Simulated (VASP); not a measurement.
# Ta8Te11 (a cell with a defect) in VASP: single point with PBE

Aim: the single point of Ta8Te11 (a cell with a defect) with PBE.

Program: VASP 6.6.1. These are calculated values, not measurements. Logs are shortened: lines on timing, memory, paths and dates and some standing lists are left out, and cuts for length are marked.

## 1. The cell of the first run

The cell holds a defect, 19 atoms: a = 7.052 Å, b = 7.503 Å, c = 10.476 Å, α = 84.91°, β = 99.69°, γ = 103.59°.

## 2. Single point, PBE

INCAR

```
SYSTEM = Ta8Te11
PREC = Accurate
ENCUT = 400
EDIFF = 1E-6
ISMEAR = -1
SIGMA = 0.05
LREAL = .FALSE.
LASPH = .TRUE.
NELM = 120
ALGO = Normal
ISIF = 2
LWAVE = .FALSE.
LCHARG = .FALSE.
GGA = PE
NBANDS = 92
GGA_COMPAT = .FALSE.
```

KPOINTS

```
Automatic mesh
0
G
  2 2 2
  0 0 0
```

POSCAR

```
Ta8Te11
1.0
    0.0000000000      7.0521840000      0.0000000000
    0.3745220000     -1.7630460000      7.2837860000
   10.3265560000     -1.7630460000      0.0000000000
Te Ta
11 8
Direct
    0.0592400711      0.2006342581      0.9649240324
    0.4537591117      0.7839328338      0.0390024426
    0.0956926623      0.6803203719      0.7228065246
    0.4024021050      0.3234817717      0.2838618180
    0.2126361305      0.2435270613      0.6305676121
    0.2836279154      0.7520543574      0.3688337233
    0.6454394292      0.3505516225     -0.0260838458
    0.6105791599      0.6957336473      0.7332254280
    0.9028523010      0.3200088525      0.2796547701
    0.7193670895      0.2470316948      0.6233109272
    0.7771558106      0.7496598610      0.3708916012
    0.1056615816      0.0474420858      0.3851983077
    0.3896952034      0.9498530023      0.6119748108
    0.2621749666      0.9985150580      0.8487550102
    0.2667213469      0.0109896145      0.1574955046
    0.6106891913      0.0496299589      0.3857435614
    0.8862501464      0.9468155709      0.6089204125
    0.6622084676      1.0274571493      0.8562798375
    0.8204856491      0.0072161648      0.1500223683
```

Potentials or basis: VASP PAW PBE potentials, release 64 (Te, Ta_pv).

On the command line:

```bash
$ cat potpaw_PBE.64/Te/POTCAR potpaw_PBE.64/Ta_pv/POTCAR > POTCAR
$ mpirun -np 1 vasp_std > vasp.out
```

OUTCAR:

```text
SYSTEM = Ta8Te11
   PREC = Accurate
   ENCUT = 400
   EDIFF = 1E-6
   ISMEAR = -1
   LREAL = .FALSE.
   LASPH = .TRUE.
   NELM = 120
   ISIF = 2
   GGA = PE

 ion  position               nearest neighbor table
   1  0.059  0.201  0.965-  15 2.78  14 2.79  19 2.86  18 2.88   7 3.38
   2  0.454  0.784  0.039-  14 2.82  19 2.85  15 2.86  18 2.87
   3  0.096  0.680  0.723-  14 2.75  17 2.82  13 2.86   8 3.47   8 3.59
   4  0.402  0.323  0.284-  15 2.69  16 2.83  12 2.85   9 3.51   9 3.54
   5  0.213  0.244  0.631-  17 2.79  13 2.81  14 2.83  12 2.97  10 3.47  10 3.58
   6  0.284  0.752  0.369-  16 2.80  15 2.82  12 2.82  13 2.96  11 3.48  11 3.57
   7  0.645  0.351  0.974-  18 2.85   1 3.38  19 3.38   9 3.42   8 3.47  14 3.47
   8  0.611  0.696  0.733-  17 2.78  18 2.82  13 2.82   3 3.47   7 3.47   3 3.59
   9  0.903  0.320  0.280-  19 2.71  12 2.81  16 2.83   7 3.42   4 3.51   4 3.54
  10  0.719  0.247  0.623-  17 2.80  13 2.81  18 2.85  16 2.91   5 3.47   5 3.58
  11  0.777  0.750  0.371-  16 2.80  12 2.81  19 2.89  17 2.91   6 3.48   6 3.57
  12  0.106  0.047  0.385-   9 2.81  11 2.81   6 2.82   4 2.85  15 2.87  19 2.90  17 2.97   5 2.97
                            13 3.00  16 3.50  16 3.56
  13  0.390  0.950  0.612-   5 2.81  10 2.81   8 2.82   3 2.86  14 2.86  18 2.94   6 2.96  12 3.00
                            16 3.00  17 3.51  17 3.54
  14  0.262  0.999  0.849-   3 2.75  18 2.77   1 2.79   2 2.82   5 2.83  13 2.86  15 3.24  17 3.31
                             7 3.47
  15  0.267  0.011  0.157-   4 2.69   1 2.78   6 2.82   2 2.86  12 2.87  16 3.09  19 3.13  14 3.24

  16  0.611  0.050  0.386-  11 2.80   6 2.80   9 2.83   4 2.83  10 2.91  17 2.95  13 3.00  15 3.09
                            19 3.16  12 3.50  12 3.56
  17  0.886  0.947  0.609-   8 2.78   5 2.79  10 2.80   3 2.82  11 2.91  16 2.95  12 2.97  14 3.31
                            18 3.42  13 3.51  13 3.54
  18  0.662  0.027  0.856-  14 2.77   8 2.82   7 2.85  10 2.85   2 2.87   1 2.88  13 2.94  19 3.09
                            17 3.42
  19  0.820  0.007  0.150-   9 2.71   2 2.85   1 2.86  11 2.89  12 2.90  18 3.09  15 3.13  16 3.16
                             7 3.38

  LATTYP: Found a triclinic cell.
 ALAT       =     7.5034749563
 B/A-ratio  =     2.3353016017
 C/A-ratio  =     3.4503352779
 COS(alpha) =     0.0159475606
 COS(beta)  =     0.5874700009
 COS(gamma) =     0.8033650399

  Lattice vectors:

 A1 = (  -0.3745220000,   1.7630460000,  -7.2837860000)
 A2 = (   9.5775120000,   1.7630460000, -14.5675720000)
 A3 = ( -21.4021560000,   0.0000000000, -14.5675720000)

Analysis of symmetry for initial positions (statically):
=====================================================================
 Subroutine PRICEL returns:
 Original cell was already a primitive cell.

 Routine SETGRP: Setting up the symmetry group for a
 triclinic supercell.

 Subroutine GETGRP returns: Found  1 space group operations
 (whereof  1 operations were pure point group operations)
 out of a pool of  2 trial point group operations.

The static configuration has the point symmetry C_1 .

Analysis of symmetry for dynamics (positions and initial velocities):
=====================================================================
 Subroutine PRICEL returns:
 Original cell was already a primitive cell.

 Routine SETGRP: Setting up the symmetry group for a
 triclinic supercell.

 Subroutine GETGRP returns: Found  1 space group operations
 (whereof  1 operations were pure point group operations)
 out of a pool of  2 trial point group operations.

The dynamic configuration has the point symmetry C_1 .

 Subroutine INISYM returns: Found  1 space group operations
 (whereof  1 operations are pure point group operations),
 and found     1 'primitive' translations

----------------------------------------------------------------------------------------

                                     Primitive cell

  volume of cell :     530.4401

  direct lattice vectors                    reciprocal lattice vectors
     0.000000000  7.052184000  0.000000000     0.024209427  0.141800044  0.033077995
     0.374522000 -1.763046000  7.283786000     0.000000000  0.000000000  0.137291238
    10.326556000 -1.763046000  0.000000000     0.096837707  0.000000000 -0.004979258

  length of vectors
     7.052184000  7.503474956 10.475976805     0.147605903  0.137291238  0.096965635

  position of ions in fractional coordinates (direct lattice)
     0.059240071  0.200634258  0.964924032
     0.453759112  0.783932834  0.039002443
     0.095692662  0.680320372  0.722806525
     0.402402105  0.323481772  0.283861818
     0.212636131  0.243527061  0.630567612
     0.283627915  0.752054357  0.368833723
[... 11 lines left out ...]
     0.662208468  0.027457149  0.856279837
     0.820485649  0.007216165  0.150022368

  ion indices of the primitive-cell ions
   primitive index   ion index
                 1           1
                 2           2
                 3           3
                 4           4
                 5           5
                 6           6
[... 11 lines left out ...]
                18          18
                19          19

----------------------------------------------------------------------------------------

 KPOINTS: Automatic mesh

Automatic generation of k-mesh.
 Grid dimensions read from file:
 generate k-points for:    2    2    2

 Generating k-lattice:

  Cartesian coordinates                     Fractional coordinates (reciprocal lattice)
     0.012104713  0.070900022  0.016538998     0.500000000  0.000000000  0.000000000
     0.000000000  0.000000000  0.068645619     0.000000000  0.500000000  0.000000000
     0.048418853  0.000000000 -0.002489629     0.000000000  0.000000000  0.500000000

  Length of vectors
     0.073802951  0.068645619  0.048482818

  Shift w.r.t. Gamma in fractional coordinates (k-lattice)
     0.000000000  0.000000000  0.000000000

 Subroutine IBZKPT returns following result:
 ===========================================

 Found      8 irreducible k-points:

 Following reciprocal coordinates:
            Coordinates               Weight
  0.000000  0.000000  0.000000      1.000000
  0.500000 -0.000000  0.000000      1.000000
  0.000000  0.500000  0.000000      1.000000
  0.500000  0.500000  0.000000      1.000000
  0.000000  0.000000  0.500000      1.000000
  0.500000 -0.000000  0.500000      1.000000
  0.000000  0.500000  0.500000      1.000000
  0.500000  0.500000  0.500000      1.000000
   k-points           NKPTS =      8   k-points in BZ     NKDIM =      8   number of bands    NBANDS=     92
   number of dos      NEDOS =    301   number of ions     NIONS =     19
   total plane-waves  NPLWV = 168000
   dimension x,y,z NGX =    48 NGY =   50 NGZ =   70
   dimension x,y,z NGXF=    96 NGYF=  100 NGZF=  140
   ions per type =              11   8
   NGX,Y,Z   is equivalent  to a cutoff of  11.32, 11.08, 11.11 a.u.
   NGXF,Y,Z  is equivalent  to a cutoff of  22.63, 22.16, 22.22 a.u.
 SYSTEM =  Ta8Te11
   PREC   = accura    normal or accurate (medium, high low for compatibility)
   ISTART =      0    job   : 0-new  1-cont  2-samecut
   ICHARG =      2    charge: 1-file 2-atom 10-const
   ISPIN  =      1    spin polarized calculation?
   LNONCOLLINEAR =      F non collinear calculations
   LSORBIT =      F    spin-orbit coupling
   LASPH  =      T    aspherical Exc in radial PAW
   ENCUT  =  400.0 eV  29.40 Ry    5.42 a.u.  11.50 12.24 17.08*2*pi/ulx,y,z
   NELM   =    120;   NELMIN=  2; NELMDL= -5     # of ELM steps
   EDIFF  = 0.1E-05   stopping-criterion for ELM
   LREAL  =      F    real-space projection
   EDIFFG = 0.1E-04   stopping-criterion for IOM
   NSW    =      0    number of steps for IOM
   IBRION =     -1    ionic relax: 0-MD 1-quasi-New 2-CG
   NFREE  =      0    steps in history (QN), initial steepest desc. (CG)
   ISIF   =      2    stress and relaxation
   ISYM   =      2    0-nonsym 1-usesym 2-fastsym
   POTIM  = 0.5000    time-step for ionic-motion
   TEBEG  =    0.0;   TEEND  =   0.0 temperature during run
   PSTRESS=    0.0 pullay stress
   NELECT =     154.0000    total number of electrons
   NUPDOWN=      -1.0000    fix difference up-down
   EMIN   =  10.00;   EMAX   =-10.00  energy-range for DOS
   EFERMI =   0.00;   METHOD = LEGACY
   ISMEAR =    -1;   SIGMA  =   0.05  broadening in eV -4-tet -1-fermi 0-gaus
   EFERMI_NEDOS =   21; number of points for ismear=-14 and -15
   IALGO  =     38    algorithm
   IMIX   =      4    mixing-type and parameters
     AMIX     =   0.40;   BMIX     =  1.00
     AMIX_MAG =   1.60;   BMIX_MAG =  1.00
  volume/ion in A,a.u.               =      27.92       188.40
  Fermi-wavevector in a.u.,A,eV,Ry     =   1.084018  2.048496 15.988124  1.175094
  Thomas-Fermi vector in A             =   2.220097
   LORBIT       =      0    0 simple, 1 ext, 2 COOP (PROOUT), +10 PAW based schemes
   GGA     = PE    functional components
   LHFCALC =     F    Hartree Fock is set to
   AEXX    =    0.0000 exact exchange contribution
   IVDW    =     0    specifies the selected vdW correction
   LEPSILON=     F    determine dielectric tensor
   LRPA    =     F    only Hartree local field effects (RPA)
 non-spin polarized calculation
  energy-cutoff  :      400.00
  volume of cell :      530.44
 maximum number of plane-waves:      9682
 NGX is ok and might be reduce to    48
   NGX = 23   NGY = 25   NGZ = 35

 number of electron     154.0000005 magnetization

 Free energy of the ion-electron system (eV)
  ---------------------------------------------------
  ext. energy  EPLUGINS =         0.00000000
  ---------------------------------------------------
  free energy    TOTEN  =      -131.79582496 eV

  energy without entropy =     -131.71801923  energy(sigma->0) =     -131.75692210

 E-fermi :   5.7483     XC(G=0):  -9.8600

 val. band max:        5.7234321083   @ k =   0.0000   0.5000   0.5000
 cond. band min:       5.7483910616   @ k =   0.0000   0.5000   0.0000
 fundamental gap:      0.0249589533
 Fermi energy:         5.7482580925

 k-point     1 :       0.0000    0.0000    0.0000
  band No.  band energies     occupation
      1     -29.1556      2.00000
      2     -29.1402      2.00000
      3     -29.1318      2.00000
      4     -29.1265      2.00000
      5     -29.1076      2.00000
      6     -29.0960      2.00000
[... 81 lines left out ...]
     88       7.5635      0.00000
     89       7.6416      0.00000

 k-point     2 :       0.5000   -0.0000    0.0000
  band No.  band energies     occupation
      1     -29.1479      2.00000
      2     -29.1392      2.00000
      3     -29.1246      2.00000
      4     -29.1236      2.00000
      5     -29.0935      2.00000
      6     -29.0775      2.00000
[... 541 lines left out ...]
     88       7.6342      0.00000
     89       7.7186      0.00000

 k-point     8 :       0.5000    0.5000    0.5000
  band No.  band energies     occupation
      1     -29.1483      2.00000
      2     -29.1429      2.00000
      3     -29.1263      2.00000
      4     -29.1251      2.00000
      5     -29.1003      2.00000
      6     -29.0913      2.00000
[... 81 lines left out ...]
     88       7.4606      0.00000
     89       7.5960      0.00000
 [bands above 89 left out]

------------------------ aborting loop because EDIFF is reached ----------------------------------------

  FORCE on cell =-STRESS in cart. coord.  units (eV):
  Direction    XX          YY          ZZ          XY          YZ          ZX
  --------------------------------------------------------------------------------------
  -------------------------------------------------------------------------------------
  Total       -0.7084882      5.9773659      1.7585259     -0.1692502     -2.0827029      0.8562308
  in kB       -2.1399659     18.0544436      5.3115717     -0.5112150     -6.2907377      2.5862180
  external PRESSURE =       7.0753498 kB  Pullay stress =       0.0000000 kB

 VOLUME and BASIS-vectors are now :
 -----------------------------------------------------------------------------
  energy-cutoff  :      400.00
  volume of cell :      530.44
      direct lattice vectors                 reciprocal lattice vectors
     0.000000000  7.052184000  0.000000000     0.024209427  0.141800044  0.033077995
     0.374522000 -1.763046000  7.283786000     0.000000000  0.000000000  0.137291238
    10.326556000 -1.763046000  0.000000000     0.096837707  0.000000000 -0.004979258

 POSITION                                       TOTAL-FORCE (eV/Angst)
 -----------------------------------------------------------------------------------
     10.03948     -1.63716      1.46138         0.087884      0.183501      0.114958
      0.69636      1.74912      5.71000        -0.010970      0.089279     -0.171214
      7.71890     -1.79894      4.95531         0.079884      0.013161      0.072020
      3.05247      1.76704      2.35617         0.082868      0.066650      0.148797
      6.60280     -0.04152      1.77380         0.022627      0.031162      0.020409
      4.09044      0.02402      5.47780        -0.020764      0.005485      0.073042
[... 11 lines left out ...]
      8.85271      3.11195      0.19999         0.165099      0.069999      0.186166
      1.55192      5.50900      0.05256        -0.041506     -0.332991      0.401750
 -----------------------------------------------------------------------------------
    total drift:                               -0.000307      0.000168      0.001036

  FREE ENERGIE OF THE ION-ELECTRON SYSTEM (eV)
  ---------------------------------------------------
  free  energy   TOTEN  =      -131.7958249631 eV

  energy  without entropy=     -131.7180192297  energy(sigma->0) =     -131.75692210
```

Run time: 13 min. Hardware: 1 thread of Oxide Virtual Turin-like, shared host; peak memory 0.45 GiB.

What came out:

```
Free energy            : -131.7958 eV
Pressure               : 0.7 GPa
Largest force          : 2.015 eV/Å
Band gap on the k mesh : 0.01 eV
```

Forces on the atoms (eV/Å):
```
Te   0.088  0.184  0.115
Te  -0.011  0.089 -0.171
Te   0.080  0.013  0.072
Te   0.083  0.067  0.149
Te   0.023  0.031  0.020
Te  -0.021  0.005  0.073
Te  -0.503 -0.778 -1.789
Te  -0.063  0.013  0.108
Te   0.317  0.063  0.236
Te   0.016  0.043 -0.006
Te  -0.113  0.012  0.103
Ta  -0.029  0.069  0.103
Ta  -0.042  0.000  0.012
Ta   0.083  0.067  0.155
Ta   0.028  0.338  0.093
Ta   0.005 -0.026  0.131
Ta  -0.066  0.072  0.007
Ta   0.165  0.070  0.186
Ta  -0.042 -0.333  0.402
```

Stress tensor (GPa, compression positive):
```
-0.21 -0.05  0.26
-0.05  1.81 -0.63
 0.26 -0.63  0.53
```

Caveat: the k points lie up to 0.46 Å⁻¹ apart; spin-orbit coupling is left out, which moves the levels of the heavy elements.
